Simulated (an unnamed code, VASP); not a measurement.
# One calculation of NbTe, two programs

The input INCAR:

```
SYSTEM = NbTe
PREC = Accurate
ENCUT = 520
EDIFF = 1E-6
ISMEAR = 0
SIGMA = 0.05
LREAL = .FALSE.
LASPH = .TRUE.
NELM = 150
ALGO = Normal
ISIF = 2
LWAVE = .FALSE.
LCHARG = .TRUE.
ISPIN = 2
MAGMOM = 1.6 0
LORBIT = 11
LMAXMIX = 4
GGA = PE
LELF = .TRUE.
LVHAR = .TRUE.
NBANDS = 20
```

File KPOINTS:

```
regular mesh
0
G
  10 10 10
  0 0 0
```

The input POSCAR:

```
NbTe
1.0
    0.0000000000      3.1846619175      3.1846619175
    3.1846619175      0.0000000000      3.1846619175
    3.1846619175      3.1846619175      0.0000000000
Nb Te
1 1
Direct
    0.0000000000      0.0000000000      0.0000000000
    0.2500000000      0.2500000000      0.2500000000
```

Input for the unnamed code:

```yaml
crystal:
  lattice:
    - [0.0, 3.1846619175, 3.1846619175]
    - [3.1846619175, 0.0, 3.1846619175]
    - [3.1846619175, 3.1846619175, 0.0]
  atoms:
    - { symbol: Nb, position: [0.0, 0.0, 0.0], spin: 1.6 }
    - { symbol: Te, position: [0.25, 0.25, 0.25] }
basis:
  ecutwfc: 420
  ecutrho_ratio: 4
kpoints:
  mp_grid: { grid: [10, 10, 10] }
hamiltonian:
  xc: pbe
scf:
  occupations: { method: gaussian, width: 0.05 }
output:
  forces: true
  stress: true
  eigenvalues: true
  populations: true
magnetization:
  spin_polarized: true
```

Alike in both runs: task single point; functional PBE; k mesh 10 × 10 × 10; occupations gaussian, width 0.05 eV; collinear spin.

|  | VASP | unnamed code |
| --- | --- | --- |
| version | VASP 6.6.1 | unnamed code |
| potentials or method | VASP PAW PBE potentials, release 64 (Nb_sv, Te) | scalar-relativistic, plane waves, PAW |
| plane-wave cutoff (eV) | 520 | 420 |
| valence electrons in the cell | 19 | 29 |

|  | VASP | unnamed code | unnamed code less VASP |
| --- | --- | --- | --- |
| pressure (GPa) | -0.1 | 0.0 | +0.10 |
| net moment per atom (μB) | 1.11 | 1.11 | 0.000 |
| size of the moment on the site where the two differ most (μB) | 1.59 | 1.51 | -0.086 |

Site moments also hang on the region over which each program counts them. VASP's potentials hold 19 valence electrons a cell and the unnamed code's 29, so a difference there can come from the potentials and not from the codes.

Spin-orbit coupling is off throughout.
